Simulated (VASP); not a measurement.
# SiRu (Pm-3m) in VASP: further runs

Runs on SiRu. Level: PBE. Tasks: single point.

Program: VASP 6.6.1. These are calculated values, not measurements. Logs are shortened: lines on timing, memory, paths and dates and some standing lists are left out, and cuts for length are marked.

## (1) The cell of the first run

Symmetry: Pm-3m, No. 221, cubic system. The conventional cell has a = 2.897 Å, b = 2.897 Å, c = 2.897 Å, α = 90.00°, β = 90.00°, γ = 90.00°. Within 3.3 Å of Ru (site symmetry m-3m) lie 8 Si at 2.51 Å and 6 Ru at 2.90 Å. Si (site symmetry m-3m) has 8 Ru at 2.51 Å and 6 Si at 2.90 Å within 3.3 Å.

## (2) Single point, PBE

File INCAR:

```
PREC = Accurate
ENCUT = 500
EDIFF = 1E-6
ISMEAR = -1
SIGMA = 0.05
LREAL = False
LASPH = True
NELM = 120
ALGO = Normal
ISIF = 2
LWAVE = False
LCHARG = False
GGA = PE
NBANDS = 16
GGA_COMPAT = False
```

File KPOINTS:

```
Automatic mesh
0
Gamma
  9 9 9
```

File POSCAR:

```
SiRu
1.0
    2.8965521778      0.0000000000      0.0000000000
    0.0000000000      2.8965521778      0.0000000000
    0.0000000000      0.0000000000      2.8965521778
Ru Si
1 1
Direct
    0.0000000000      0.0000000000      0.0000000000
    0.5000000000      0.5000000000      0.5000000000
```

Potentials or basis: VASP PAW PBE potentials, release 64 (Ru_pv, Si).

Launch:

```sh
$ cat potpaw_PBE.64/Ru_pv/POTCAR potpaw_PBE.64/Si/POTCAR > POTCAR
$ mpirun -np 1 vasp_std > vasp.out
```

OUTCAR:

```text
PREC = Accurate
   ENCUT = 500
   EDIFF = 1E-6
   ISMEAR = -1
   LREAL = False
   LASPH = True
   NELM = 120
   ISIF = 2
   GGA = PE

 ion  position               nearest neighbor table
   1  0.000  0.000  0.000-   2 2.51   2 2.51   2 2.51   2 2.51   2 2.51   2 2.51   2 2.51   2 2.51

   2  0.500  0.500  0.500-   1 2.51   1 2.51   1 2.51   1 2.51   1 2.51   1 2.51   1 2.51   1 2.51

  LATTYP: Found a simple cubic cell.
 ALAT       =     2.8965521778

  Lattice vectors:

 A1 = (   2.8965521778,   0.0000000000,   0.0000000000)
 A2 = (   0.0000000000,   2.8965521778,   0.0000000000)
 A3 = (   0.0000000000,   0.0000000000,   2.8965521778)

Analysis of symmetry for initial positions (statically):
=====================================================================
 Subroutine PRICEL returns:
 Original cell was already a primitive cell.

 Routine SETGRP: Setting up the symmetry group for a
 simple cubic supercell.

 Subroutine GETGRP returns: Found 48 space group operations
 (whereof 48 operations were pure point group operations)
 out of a pool of 48 trial point group operations.

The static configuration has the point symmetry O_h .

Analysis of symmetry for dynamics (positions and initial velocities):
=====================================================================
 Subroutine PRICEL returns:
 Original cell was already a primitive cell.

 Routine SETGRP: Setting up the symmetry group for a
 simple cubic supercell.

 Subroutine GETGRP returns: Found 48 space group operations
 (whereof 48 operations were pure point group operations)
 out of a pool of 48 trial point group operations.

The dynamic configuration has the point symmetry O_h .

 Subroutine INISYM returns: Found 48 space group operations
 (whereof 48 operations are pure point group operations),
 and found     1 'primitive' translations

----------------------------------------------------------------------------------------

                                     Primitive cell

  volume of cell :      24.3021

  direct lattice vectors                    reciprocal lattice vectors
     2.896552178  0.000000000  0.000000000     0.345238041  0.000000000  0.000000000
     0.000000000  2.896552178  0.000000000     0.000000000  0.345238041  0.000000000
     0.000000000  0.000000000  2.896552178     0.000000000  0.000000000  0.345238041

  length of vectors
[... 81 lines left out ...]
   NELM   =    120;   NELMIN=  2; NELMDL= -5     # of ELM steps
   EDIFF  = 0.1E-05   stopping-criterion for ELM
   LREAL  =      F    real-space projection
   EDIFFG = 0.1E-04   stopping-criterion for IOM
   NSW    =      0    number of steps for IOM
   IBRION =     -1    ionic relax: 0-MD 1-quasi-New 2-CG
   NFREE  =      0    steps in history (QN), initial steepest desc. (CG)
   ISIF   =      2    stress and relaxation
   ISYM   =      2    0-nonsym 1-usesym 2-fastsym
   POTIM  = 0.5000    time-step for ionic-motion
   TEBEG  =    0.0;   TEEND  =   0.0 temperature during run
   PSTRESS=    0.0 pullay stress
   NELECT =      18.0000    total number of electrons
   NUPDOWN=      -1.0000    fix difference up-down
   EMIN   =  10.00;   EMAX   =-10.00  energy-range for DOS
   EFERMI =   0.00;   METHOD = LEGACY
   ISMEAR =    -1;   SIGMA  =   0.05  broadening in eV -4-tet -1-fermi 0-gaus
   EFERMI_NEDOS =   21; number of points for ismear=-14 and -15
   IALGO  =     38    algorithm
   IMIX   =      4    mixing-type and parameters
     AMIX     =   0.40;   BMIX     =  1.00
     AMIX_MAG =   1.60;   BMIX_MAG =  1.00
  volume/ion in A,a.u.               =      12.15        82.00
  Fermi-wavevector in a.u.,A,eV,Ry     =   1.481213  2.799088 29.851090  2.193993
  Thomas-Fermi vector in A             =   2.595152
   LORBIT       =      0    0 simple, 1 ext, 2 COOP (PROOUT), +10 PAW based schemes
   GGA     = PE    functional components
   LHFCALC =     F    Hartree Fock is set to
   AEXX    =    0.0000 exact exchange contribution
   IVDW    =     0    specifies the selected vdW correction
   LEPSILON=     F    determine dielectric tensor
   LRPA    =     F    only Hartree local field effects (RPA)
 non-spin polarized calculation
  energy-cutoff  :      500.00
  volume of cell :       24.30
 maximum number of plane-waves:       635
 NGX is ok and might be reduce to    24
   NGX = 11   NGY = 11   NGZ = 11

 number of electron      18.0000001 magnetization

 Free energy of the ion-electron system (eV)
  ---------------------------------------------------
  ext. energy  EPLUGINS =         0.00000000
  ---------------------------------------------------
  free energy    TOTEN  =       -15.86687116 eV

  energy without entropy =      -15.86373834  energy(sigma->0) =      -15.86530475

 E-fermi :  13.8659     XC(G=0): -13.3555

 val. band max:       13.8257413340   @ k =   0.4444   0.4444   0.3333
 cond. band min:      14.0265200364   @ k =   0.4444   0.4444   0.4444
 fundamental gap:      0.2007787024
 Fermi energy:        13.8659026615

 k-point     1 :       0.0000    0.0000    0.0000
  band No.  band energies     occupation
      1     -29.1113      2.00000
      2     -29.1113      2.00000
      3     -29.1113      2.00000
      4       0.4181      2.00000
      5       8.4967      2.00000
      6       8.4967      2.00000
[... 433 lines left out ...]
      3     -29.0980      2.00000
      4       4.2944      2.00000
      5       7.5881      2.00000
      6       8.8483      2.00000
[... 8 lines left out ...]
     15      24.9054      0.00000
     16      25.8035      0.00000

 [... further k-points ...]

------------------------ aborting loop because EDIFF is reached ----------------------------------------

  FORCE on cell =-STRESS in cart. coord.  units (eV):
  Direction    XX          YY          ZZ          XY          YZ          ZX
  --------------------------------------------------------------------------------------
  -------------------------------------------------------------------------------------
  Total        1.7889096      1.7889096      1.7889096      0.0000000     -0.0000000      0.0000000
  in kB      117.9383096    117.9383096    117.9383096      0.0000000     -0.0000000      0.0000000
  external PRESSURE =     117.9383096 kB  Pullay stress =       0.0000000 kB

 VOLUME and BASIS-vectors are now :
 -----------------------------------------------------------------------------
  energy-cutoff  :      500.00
  volume of cell :       24.30
      direct lattice vectors                 reciprocal lattice vectors
     2.896552178  0.000000000  0.000000000     0.345238041  0.000000000  0.000000000
     0.000000000  2.896552178  0.000000000     0.000000000  0.345238041  0.000000000
     0.000000000  0.000000000  2.896552178     0.000000000  0.000000000  0.345238041

 POSITION                                       TOTAL-FORCE (eV/Angst)
 -----------------------------------------------------------------------------------
      0.00000      0.00000      0.00000         0.000000      0.000000      0.000000
      1.44828      1.44828      1.44828         0.000000      0.000000      0.000000
 -----------------------------------------------------------------------------------
    total drift:                                0.000000      0.000000      0.000000

  FREE ENERGIE OF THE ION-ELECTRON SYSTEM (eV)
  ---------------------------------------------------
  free  energy   TOTEN  =       -15.8668711574 eV

  energy  without entropy=      -15.8637383449  energy(sigma->0) =      -15.86530475
```

OSZICAR:

```text
N       E                     dE             d eps       ncg     rms          rms(c)
DAV:   1     0.121525208119E+03    0.12153E+03   -0.97587E+03  1120   0.109E+03
DAV:   2    -0.146099322521E+02   -0.13614E+03   -0.13149E+03  1336   0.307E+02
DAV:   3    -0.165772200358E+02   -0.19673E+01   -0.19625E+01  1360   0.386E+01
DAV:   4    -0.165859073067E+02   -0.86873E-02   -0.86838E-02  1464   0.281E+00
DAV:   5    -0.165859966761E+02   -0.89369E-04   -0.89368E-04  1352   0.249E-01    0.177E+01
DAV:   6    -0.159823079718E+02    0.60369E+00   -0.27907E+00  1240   0.178E+01    0.444E+00
DAV:   7    -0.158887297091E+02    0.93578E-01   -0.35115E-01  1192   0.604E+00    0.414E+00
DAV:   8    -0.158670530357E+02    0.21677E-01   -0.50045E-02  1256   0.212E+00    0.324E-01
DAV:   9    -0.158668803037E+02    0.17273E-03   -0.89523E-04  1376   0.297E-01    0.227E-01
DAV:  10    -0.158668810733E+02   -0.76959E-06   -0.22185E-04  1192   0.165E-01    0.181E-02
DAV:  11    -0.158668717727E+02    0.93006E-05   -0.21952E-05  1272   0.533E-02    0.910E-03
DAV:  12    -0.158668711574E+02    0.61533E-06   -0.25545E-07   832   0.496E-03
   1 F= -.15866871E+02 E0= -.15865305E+02  d E =-.313281E-02
```

stdout:

```text
POSCAR found type information on POSCAR RuSi
 POSCAR found :  2 types and       2 ions
 scaLAPACK will be used
 LDA part: xc-table for (Slater+PW92), standard interpolation
 POSCAR, INCAR and KPOINTS ok, starting setup
 FFT: planning ... GRIDC
 FFT: planning ... GRID_SOFT
 FFT: planning ... GRID
 WAVECAR not read
 entering main loop
```

Wall time 4.4 s (1 thread of Intel Xeon 6975P-C (Granite Rapids), shared host); peak memory 0.14 GiB.

Results:

| Property | Result |
| --- | --- |
| Free energy | -15.8669 eV |
| Pressure | 11.8 GPa |
| Band gap on the k mesh | zero (band 9 reaches 14.03 eV, above the bottom of band 10 at 13.71 eV) |

## (3) Single point, PBE

This run uses another cell than the first one, of 12.40 Å³/atom, 1.020 times its volume.

File INCAR:

```
SYSTEM = SiRu
PREC = Accurate
ENCUT = 500
EDIFF = 1E-6
ISMEAR = -1
SIGMA = 0.05
LREAL = .False.
LASPH = .True.
NELM = 120
ALGO = Normal
ISIF = 2
LWAVE = .False.
LCHARG = .False.
GGA = PE
NBANDS = 16
GGA_COMPAT = .False.
```

File KPOINTS:

```
regular mesh
0
Gamma
  9 9 9
  0 0 0
```

File POSCAR:

```
SiRu
1.0
    2.9161240700      0.0000000000      0.0000000000
    0.0000000000      2.9161240700      0.0000000000
    0.0000000000      0.0000000000      2.9161240700
Ru Si
1 1
Direct
    0.0000000000      0.0000000000      0.0000000000
    0.5000000000      0.5000000000      0.5000000000
```

Potentials or basis: VASP PAW PBE potentials, release 64 (Ru_pv, Si).

Launch:

```sh
$ cat potpaw_PBE.64/Ru_pv/POTCAR potpaw_PBE.64/Si/POTCAR > POTCAR
$ mpirun -np 1 vasp_std > vasp.out
```

Run time: 5 s. Hardware: 1 thread of Intel Xeon 6975P-C (Granite Rapids), shared host; peak memory 0.14 GiB.

Results (log left out):

- Free energy: -15.8940 eV
- Pressure: 5.8 GPa
- Band gap on the k mesh: zero (band 9 reaches 13.67 eV, above the bottom of band 10 at 13.35 eV)

Levels at points of the mesh, in eV from the Fermi level:
```csv
k point,band 6,band 7,band 8,band 9,band 10,band 11,band 12,band 13
"(0.00, 0.00, 0.00)",-5.21,-0.98,-0.98,-0.98,2.58,2.58,2.58,9.35
```

## (4) Single point, PBE

This run uses another cell than the first one, of 12.65 Å³/atom, 1.041 times its volume.

File INCAR:

```
SYSTEM = SiRu
PREC = Accurate
ENCUT = 500
EDIFF = 1E-6
ISMEAR = -1
SIGMA = 0.05
LREAL = .FALSE.
LASPH = .TRUE.
NELM = 120
ALGO = Normal
ISIF = 2
LWAVE = .FALSE.
LCHARG = .FALSE.
GGA = PE
NBANDS = 16
GGA_COMPAT = .FALSE.
```

File KPOINTS:

```
regular mesh
0
G
  9 9 9
  0 0 0
```

File POSCAR:

```
SiRu
1.0
    2.9354367128      0.0000000000      0.0000000000
    0.0000000000      2.9354367128      0.0000000000
    0.0000000000      0.0000000000      2.9354367128
Ru Si
1 1
Direct
    0.0000000000      0.0000000000      0.0000000000
    0.5000000000      0.5000000000      0.5000000000
```

Potentials or basis: VASP PAW PBE potentials, release 64 (Ru_pv, Si).

Launch:

```sh
$ cat potpaw_PBE.64/Ru_pv/POTCAR potpaw_PBE.64/Si/POTCAR > POTCAR
$ mpirun -np 1 vasp_std > vasp.out
```

OUTCAR:

```text
SYSTEM = SiRu
   PREC = Accurate
   ENCUT = 500
   EDIFF = 1E-6
   ISMEAR = -1
   LREAL = .FALSE.
   LASPH = .TRUE.
   NELM = 120
   ISIF = 2
   GGA = PE

 ion  position               nearest neighbor table
   1  0.000  0.000  0.000-   2 2.54   2 2.54   2 2.54   2 2.54   2 2.54   2 2.54   2 2.54   2 2.54

   2  0.500  0.500  0.500-   1 2.54   1 2.54   1 2.54   1 2.54   1 2.54   1 2.54   1 2.54   1 2.54

  LATTYP: Found a simple cubic cell.
 ALAT       =     2.9354367128

[... 644 lines left out ...]

------------------------ aborting loop because EDIFF is reached ----------------------------------------

  FORCE on cell =-STRESS in cart. coord.  units (eV):
  Direction    XX          YY          ZZ          XY          YZ          ZX
  --------------------------------------------------------------------------------------
  -------------------------------------------------------------------------------------
  Total        0.0563188      0.0563188      0.0563188      0.0000000     -0.0000000      0.0000000
  in kB        3.5673504      3.5673504      3.5673504      0.0000000     -0.0000000      0.0000000
  external PRESSURE =       3.5673504 kB  Pullay stress =       0.0000000 kB

 VOLUME and BASIS-vectors are now :
 -----------------------------------------------------------------------------
  energy-cutoff  :      500.00
  volume of cell :       25.29
      direct lattice vectors                 reciprocal lattice vectors
     2.935436713  0.000000000  0.000000000     0.340664813  0.000000000  0.000000000
     0.000000000  2.935436713  0.000000000     0.000000000  0.340664813  0.000000000
     0.000000000  0.000000000  2.935436713     0.000000000  0.000000000  0.340664813

 POSITION                                       TOTAL-FORCE (eV/Angst)
 -----------------------------------------------------------------------------------
      0.00000      0.00000      0.00000         0.000000      0.000000      0.000000
      1.46772      1.46772      1.46772         0.000000      0.000000      0.000000
 -----------------------------------------------------------------------------------
    total drift:                                0.000000      0.000000      0.000000

  FREE ENERGIE OF THE ION-ELECTRON SYSTEM (eV)
  ---------------------------------------------------
  free  energy   TOTEN  =       -15.9034788353 eV

  energy  without entropy=      -15.9003634134  energy(sigma->0) =      -15.90192112
```

OSZICAR:

```text
N       E                     dE             d eps       ncg     rms          rms(c)
DAV:   1     0.118916410092E+03    0.11892E+03   -0.98952E+03  1136   0.108E+03
DAV:   2    -0.147237967134E+02   -0.13364E+03   -0.12881E+03  1328   0.301E+02
DAV:   3    -0.166072157539E+02   -0.18834E+01   -0.18797E+01  1376   0.372E+01
DAV:   4    -0.166185136482E+02   -0.11298E-01   -0.11294E-01  1440   0.303E+00
DAV:   5    -0.166186694462E+02   -0.15580E-03   -0.15541E-03  1400   0.287E-01    0.161E+01
DAV:   6    -0.160357891370E+02    0.58288E+00   -0.29022E+00  1256   0.180E+01    0.401E+00
DAV:   7    -0.159250983774E+02    0.11069E+00   -0.44704E-01  1176   0.636E+00    0.373E+00
DAV:   8    -0.159035896925E+02    0.21509E-01   -0.50587E-02  1256   0.200E+00    0.334E-01
DAV:   9    -0.159034912872E+02    0.98405E-04   -0.60678E-04  1456   0.237E-01    0.240E-01
DAV:  10    -0.159034881719E+02    0.31153E-05   -0.19850E-04  1200   0.156E-01    0.165E-02
DAV:  11    -0.159034795239E+02    0.86480E-05   -0.15871E-05  1296   0.453E-02    0.979E-03
DAV:  12    -0.159034788353E+02    0.68862E-06   -0.20553E-07   872   0.451E-03
   1 F= -.15903479E+02 E0= -.15901921E+02  d E =-.311542E-02
```

Wall time 5.1 s (1 thread of Intel Xeon 6975P-C (Granite Rapids), shared host); peak memory 0.14 GiB.

What came out:

- Free energy: -15.9035 eV
- Pressure: 0.4 GPa
- Band gap on the k mesh: zero (band 9 reaches 13.32 eV, above the bottom of band 10 at 13.02 eV)

Levels at points of the mesh, in eV from the Fermi level:
| k point | band 5 | band 6 | band 7 | band 8 | band 9 | band 10 | band 11 | band 12 | band 13 | band 14 |
| --- | --- | --- | --- | --- | --- | --- | --- | --- | --- | --- |
| (0.00, 0.00, 0.00) | -5.06 | -5.06 | -0.95 | -0.95 | -0.95 | 2.54 | 2.54 | 2.54 | 9.28 | 9.28 |

## (5) Summary

```tsv
cell	gap on the mesh (eV)	pressure (GPa)
a = 2.897 Å, 2 atoms	none	11.8
a = 2.916 Å, 2 atoms	none	5.8
a = 2.935 Å, 2 atoms	none	0.4
```

Alike in all rows: task single point; level PBE; potentials or basis VASP PAW PBE potentials, release 64 (Ru_pv, Si); no spin polarisation; k mesh 9 × 9 × 9; cutoff (eV) 500; smearing fermi-dirac 0.05 eV.

Absolute energies hang on the potentials; compare differences alone.
